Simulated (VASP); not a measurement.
# La2O3 (P-3m1) in VASP: a series of runs

La2O3 is run at these levels: PBE; tasks: single point, relaxation of cell and atoms.

Everything below comes from runs of VASP 6.6.1. Logs are shortened: lines on timing, memory, paths and dates and some standing lists are left out, and cuts for length are marked.

**1. The cell of the first run**

Symmetry: P-3m1, No. 164, trigonal system. Conventional cell: a = 3.940 Å, b = 3.940 Å, c = 6.187 Å, α = 90.00°, β = 90.00°, γ = 120.00°. Within 3.1 Å of La (site symmetry 3m) lie 7 O at 2.37 to 2.74 Å. O (site symmetry 3m) has 4 La at 2.37 to 2.46 Å and 6 O at 2.90 to 3.16 Å within 3.2 Å. Within 3.6 Å of O (site symmetry -3m) lie 6 La at 2.74 Å and 6 O at 3.16 Å.

**2. Single point, PBE**

Contents of INCAR:

```
SYSTEM = La2O3
ALGO = Normal
EDIFF = 1E-6
ENCUT = 600
GGA = PE
GGA_COMPAT = .FALSE.
ISIF = 2
ISMEAR = 0
LASPH = .TRUE.
LCHARG = .FALSE.
LMAXMIX = 6
LREAL = .FALSE.
LWAVE = .FALSE.
NBANDS = 28
NELM = 200
PREC = Accurate
SIGMA = 0.02
```

Contents of KPOINTS:

```
k-points
0
G
  9 9 6
  0 0 0
```

Contents of POSCAR:

```
La2O3
1.0
    3.9404587608      0.0000000000      0.0000000000
   -1.9702293804      3.4125373895      0.0000000000
    0.0000000000      0.0000000000      6.1873222609
La O
2 3
Direct
    0.6666666667      0.3333333333      0.7526280179
    0.3333333333      0.6666666667      0.2473719821
    0.6666666667      0.3333333333      0.3546958723
    0.3333333333      0.6666666667      0.6453041277
    0.0000000000      0.0000000000      0.0000000000
```

Potentials or basis: VASP PAW PBE potentials, release 64 (La, O).

Run with:

```bash
$ cat potpaw_PBE.64/La/POTCAR potpaw_PBE.64/O/POTCAR > POTCAR
$ mpirun -np 1 vasp_std > vasp.out
```

OUTCAR:

```text
SYSTEM = La2O3
   EDIFF = 1E-6
   ENCUT = 600
   GGA = PE
   ISIF = 2
   ISMEAR = 0
   LASPH = .TRUE.
   LREAL = .FALSE.
   NELM = 200
   PREC = Accurate

 ion  position               nearest neighbor table
   1  0.667  0.333  0.753-   4 2.37   4 2.37   4 2.37   3 2.46   5 2.74   5 2.74   5 2.74
   2  0.333  0.667  0.247-   3 2.37   3 2.37   3 2.37   4 2.46   5 2.74   5 2.74   5 2.74
   3  0.667  0.333  0.355-   2 2.37   2 2.37   2 2.37   1 2.46
   4  0.333  0.667  0.645-   1 2.37   1 2.37   1 2.37   2 2.46
   5  0.000  0.000  0.000-   1 2.74   2 2.74   1 2.74   2 2.74   1 2.74   2 2.74

  LATTYP: Found a hexagonal cell.
 ALAT       =     3.9404587608
 C/A-ratio  =     1.5702035312

  Lattice vectors:

 A1 = (   3.9404587608,   0.0000000000,   0.0000000000)
 A2 = (  -1.9702293804,   3.4125373895,   0.0000000000)
 A3 = (   0.0000000000,   0.0000000000,   6.1873222609)

Analysis of symmetry for initial positions (statically):
=====================================================================
 Subroutine PRICEL returns:
 Original cell was already a primitive cell.

 Routine SETGRP: Setting up the symmetry group for a
 hexagonal supercell.

 Subroutine GETGRP returns: Found 12 space group operations
 (whereof 12 operations were pure point group operations)
 out of a pool of 24 trial point group operations.

The static configuration has the point symmetry D_3d.

Analysis of symmetry for dynamics (positions and initial velocities):
=====================================================================
 Subroutine PRICEL returns:
 Original cell was already a primitive cell.

 Routine SETGRP: Setting up the symmetry group for a
 hexagonal supercell.

 Subroutine GETGRP returns: Found 12 space group operations
 (whereof 12 operations were pure point group operations)
 out of a pool of 24 trial point group operations.

The dynamic configuration has the point symmetry D_3d.

 Subroutine INISYM returns: Found 12 space group operations
 (whereof 12 operations are pure point group operations),
 and found     1 'primitive' translations

----------------------------------------------------------------------------------------

                                     Primitive cell

  volume of cell :      83.2007

  direct lattice vectors                    reciprocal lattice vectors
     3.940458761  0.000000000  0.000000000     0.253777558  0.146518541  0.000000000
    -1.970229380  3.412537390  0.000000000     0.000000000  0.293037082  0.000000000
     0.000000000  0.000000000  6.187322261     0.000000000  0.000000000  0.161620804

  length of vectors
     3.940458761  3.940458761  6.187322261     0.293037082  0.293037082  0.161620804

  position of ions in fractional coordinates (direct lattice)
     0.666666667  0.333333333  0.752628018
     0.333333333  0.666666667  0.247371982
     0.666666667  0.333333333  0.354695872
     0.333333333  0.666666667  0.645304128
     0.000000000  0.000000000  0.000000000

  ion indices of the primitive-cell ions
   primitive index   ion index
                 1           1
                 2           2
                 3           3
                 4           4
                 5           5

----------------------------------------------------------------------------------------

 KPOINTS: k-points

Automatic generation of k-mesh.
 Grid dimensions read from file:
 generate k-points for:    9    9    6

 Generating k-lattice:

  Cartesian coordinates                     Fractional coordinates (reciprocal lattice)
     0.028197506  0.016279838  0.000000000     0.111111111  0.000000000  0.000000000
     0.000000000  0.032559676  0.000000000     0.000000000  0.111111111  0.000000000
     0.000000000  0.000000000  0.026936801     0.000000000  0.000000000  0.166666667

  Length of vectors
     0.032559676  0.032559676  0.026936801

  Shift w.r.t. Gamma in fractional coordinates (k-lattice)
     0.000000000  0.000000000  0.000000000

 Subroutine IBZKPT returns following result:
 ===========================================

 Found     62 irreducible k-points:

 Following reciprocal coordinates:
            Coordinates               Weight
  0.000000  0.000000  0.000000      1.000000
  0.111111 -0.000000  0.000000      6.000000
  0.222222  0.000000  0.000000      6.000000
  0.333333  0.000000  0.000000      6.000000
  0.444444  0.000000  0.000000      6.000000
  0.111111  0.111111  0.000000      6.000000
[... 16 lines left out ...]
  0.222222  0.111111  0.166667     12.000000
 -0.111111  0.333333  0.166667     12.000000
 [... further k-points ...]
   k-points           NKPTS =     62   k-points in BZ     NKDIM =     62   number of bands    NBANDS=     28
   number of dos      NEDOS =    301   number of ions     NIONS =      5
   total plane-waves  NPLWV =  51200
   dimension x,y,z NGX =    32 NGY =   32 NGZ =   50
   dimension x,y,z NGXF=    64 NGYF=   64 NGZF=  100
   ions per type =               2   3
   NGX,Y,Z   is equivalent  to a cutoff of  13.50, 13.50, 13.43 a.u.
   NGXF,Y,Z  is equivalent  to a cutoff of  27.00, 27.00, 26.87 a.u.
 SYSTEM =  La2O3
   PREC   = accura    normal or accurate (medium, high low for compatibility)
   ISTART =      0    job   : 0-new  1-cont  2-samecut
   ICHARG =      2    charge: 1-file 2-atom 10-const
   ISPIN  =      1    spin polarized calculation?
   LNONCOLLINEAR =      F non collinear calculations
   LSORBIT =      F    spin-orbit coupling
   LASPH  =      T    aspherical Exc in radial PAW
   ENCUT  =  600.0 eV  44.10 Ry    6.64 a.u.   7.87  7.87 12.36*2*pi/ulx,y,z
   NELM   =    200;   NELMIN=  2; NELMDL= -5     # of ELM steps
   EDIFF  = 0.1E-05   stopping-criterion for ELM
   LREAL  =      F    real-space projection
   EDIFFG = 0.1E-04   stopping-criterion for IOM
   NSW    =      0    number of steps for IOM
   IBRION =     -1    ionic relax: 0-MD 1-quasi-New 2-CG
   NFREE  =      0    steps in history (QN), initial steepest desc. (CG)
   ISIF   =      2    stress and relaxation
   ISYM   =      2    0-nonsym 1-usesym 2-fastsym
   POTIM  = 0.5000    time-step for ionic-motion
   TEBEG  =    0.0;   TEEND  =   0.0 temperature during run
   PSTRESS=    0.0 pullay stress
   NELECT =      40.0000    total number of electrons
   NUPDOWN=      -1.0000    fix difference up-down
   EMIN   =  10.00;   EMAX   =-10.00  energy-range for DOS
   EFERMI =   0.00;   METHOD = LEGACY
   ISMEAR =     0;   SIGMA  =   0.02  broadening in eV -4-tet -1-fermi 0-gaus
   EFERMI_NEDOS =   21; number of points for ismear=-14 and -15
   IALGO  =     38    algorithm
   IMIX   =      4    mixing-type and parameters
     AMIX     =   0.40;   BMIX     =  1.00
     AMIX_MAG =   1.60;   BMIX_MAG =  1.00
  volume/ion in A,a.u.               =      16.64       112.29
  Fermi-wavevector in a.u.,A,eV,Ry     =   1.282486  2.423546 22.378447  1.644769
  Thomas-Fermi vector in A             =   2.414794
   LORBIT       =      0    0 simple, 1 ext, 2 COOP (PROOUT), +10 PAW based schemes
   GGA     = PE    functional components
   LHFCALC =     F    Hartree Fock is set to
   AEXX    =    0.0000 exact exchange contribution
   IVDW    =     0    specifies the selected vdW correction
   LEPSILON=     F    determine dielectric tensor
   LRPA    =     F    only Hartree local field effects (RPA)
 non-spin polarized calculation
 Gauss-broadening in eV      SIGMA  =   0.02
  energy-cutoff  :      600.00
  volume of cell :       83.20
 maximum number of plane-waves:      2797
   NGX = 15   NGY = 15   NGZ = 25

 number of electron      40.0000000 magnetization

 Free energy of the ion-electron system (eV)
  ---------------------------------------------------
  ext. energy  EPLUGINS =         0.00000000
  ---------------------------------------------------
  free energy    TOTEN  =       -41.83280940 eV

  energy without entropy =      -41.83280940  energy(sigma->0) =      -41.83280940

 E-fermi :   5.8725     XC(G=0): -10.3858

 val. band max:        5.7900426733   @ k =   0.4444   0.0000   0.5000
 cond. band min:       9.6676786313   @ k =   0.3333   0.3333   0.0000
 fundamental gap:      3.8776359580
 Fermi energy:         5.8725211700

 k-point     1 :       0.0000    0.0000    0.0000
  band No.  band energies     occupation
      1     -24.0577      2.00000
      2     -23.8388      2.00000
      3     -11.0749      2.00000
      4      -9.8484      2.00000
      5      -9.3904      2.00000
      6      -7.5210      2.00000
[... 20 lines left out ...]
     27      11.1096      0.00000
     28      11.3035      0.00000

 k-point     2 :       0.1111   -0.0000    0.0000
  band No.  band energies     occupation
      1     -24.0377      2.00000
      2     -23.8300      2.00000
      3     -11.0766      2.00000
      4     -10.0770      2.00000
      5      -9.5551      2.00000
      6      -7.5683      2.00000
[... 20 lines left out ...]
     27      11.1933      0.00000
     28      11.3331      0.00000

 k-point     3 :       0.2222    0.0000    0.0000
  band No.  band energies     occupation
      1     -23.9846      2.00000
      2     -23.8095      2.00000
      3     -11.1360      2.00000
      4     -10.5585      2.00000
      5      -9.7553      2.00000
      6      -7.6778      2.00000
[... 20 lines left out ...]
     27      11.2252      0.00000
     28      11.2726      0.00000

 k-point     4 :       0.3333    0.0000    0.0000
  band No.  band energies     occupation
      1     -23.9180      2.00000
      2     -23.7912      2.00000
      3     -11.2867      2.00000
      4     -11.0217      2.00000
      5      -9.7073      2.00000
      6      -7.7910      2.00000
[... 20 lines left out ...]
     27      11.1767      0.00000
     28      11.1817      0.00000

 k-point     5 :       0.4444    0.0000    0.0000
  band No.  band energies     occupation
      1     -23.8663      2.00000
      2     -23.7867      2.00000
      3     -11.3933      2.00000
      4     -11.3126      2.00000
      5      -9.5370      2.00000
      6      -8.0500      2.00000
[... 20 lines left out ...]
     27      11.0922      0.00000
     28      11.1606      0.00000

 k-point     6 :       0.1111    0.1111    0.0000
  band No.  band energies     occupation
      1     -24.0011      2.00000
      2     -23.8154      2.00000
      3     -11.1089      2.00000
      4     -10.4119      2.00000
      5      -9.7394      2.00000
      6      -7.6573      2.00000
[... 463 lines left out ...]
      5      -9.4306      2.00000
      6      -8.0415      2.00000
[... 20 lines left out ...]
     27      11.0993      0.00000
     28      11.1375      0.00000

 k-point    22 :       0.1111    0.1111    0.1667
  band No.  band energies     occupation
      1     -23.9893      2.00000
      2     -23.8279      2.00000
      3     -11.1085      2.00000
      4     -10.4285      2.00000
      5      -9.7037      2.00000
      6      -7.6472      2.00000
[... 20 lines left out ...]
     27      11.1451      0.00000
     28      11.2681      0.00000

 k-point    23 :       0.2222    0.1111    0.1667
  band No.  band energies     occupation
      1     -23.9315      2.00000
      2     -23.8060      2.00000
      3     -11.2494      2.00000
      4     -10.8378      2.00000
      5      -9.8005      2.00000
      6      -7.8069      2.00000
[... 20 lines left out ...]
     27      11.1726      0.00000
     28      11.2266      0.00000

 k-point    24 :      -0.1111    0.3333    0.1667
  band No.  band energies     occupation
      1     -23.9318      2.00000
      2     -23.8056      2.00000
      3     -11.2466      2.00000
      4     -10.8909      2.00000
      5      -9.6769      2.00000
      6      -7.8415      2.00000
[... 20 lines left out ...]
     27      11.1432      0.00000
     28      11.2314      0.00000

 [... further k-points ...]

------------------------ aborting loop because EDIFF is reached ----------------------------------------

  FORCE on cell =-STRESS in cart. coord.  units (eV):
  Direction    XX          YY          ZZ          XY          YZ          ZX
  --------------------------------------------------------------------------------------
  -------------------------------------------------------------------------------------
  Total       -0.2230314     -0.2230314     -0.1837669      0.0000000     -0.0000000      0.0000000
  in kB       -4.2948668     -4.2948668     -3.5387589      0.0000000     -0.0000000      0.0000000
  external PRESSURE =      -4.0428309 kB  Pullay stress =       0.0000000 kB

 VOLUME and BASIS-vectors are now :
 -----------------------------------------------------------------------------
  energy-cutoff  :      600.00
  volume of cell :       83.20
      direct lattice vectors                 reciprocal lattice vectors
     3.940458761  0.000000000  0.000000000     0.253777558  0.146518541  0.000000000
    -1.970229380  3.412537390  0.000000000     0.000000000  0.293037082  0.000000000
     0.000000000  0.000000000  6.187322261     0.000000000  0.000000000  0.161620804

 POSITION                                       TOTAL-FORCE (eV/Angst)
 -----------------------------------------------------------------------------------
      1.97023      1.13751      4.65675        -0.000000      0.000000     -0.014347
     -0.00000      2.27502      1.53057        -0.000000      0.000000      0.014347
      1.97023      1.13751      2.19462         0.000000      0.000000     -0.005074
     -0.00000      2.27502      3.99270         0.000000     -0.000000      0.005074
      0.00000      0.00000      0.00000         0.000000      0.000000      0.000000
 -----------------------------------------------------------------------------------
    total drift:                               -0.000000      0.000000     -0.000000

  FREE ENERGIE OF THE ION-ELECTRON SYSTEM (eV)
  ---------------------------------------------------
  free  energy   TOTEN  =       -41.8328093989 eV

  energy  without entropy=      -41.8328093989  energy(sigma->0) =      -41.83280940
```

It took 6 min on 1 thread of AMD EPYC 9755, shared host; peak memory 0.3 GiB.

Results:

| Property | Result |
| --- | --- |
| Free energy | -41.8328 eV |
| Pressure | -0.4 GPa |
| Largest force | 0.014 eV/Å |
| Band gap on the k mesh | 3.88 eV (least direct gap 3.98 eV) |

Forces in eV/Å, atoms in the order of the input:
```
La   0.000  0.000 -0.014
La   0.000  0.000  0.014
O    0.000  0.000 -0.005
O    0.000  0.000  0.005
O    0.000  0.000  0.000
```

Stress tensor (GPa, compression positive):
```
-0.43  0.00  0.00
 0.00 -0.43  0.00
 0.00  0.00 -0.35
```

Caveat: spin-orbit coupling is left out, which moves the levels of the heavy elements.

(Continued in part 2 of 2.)
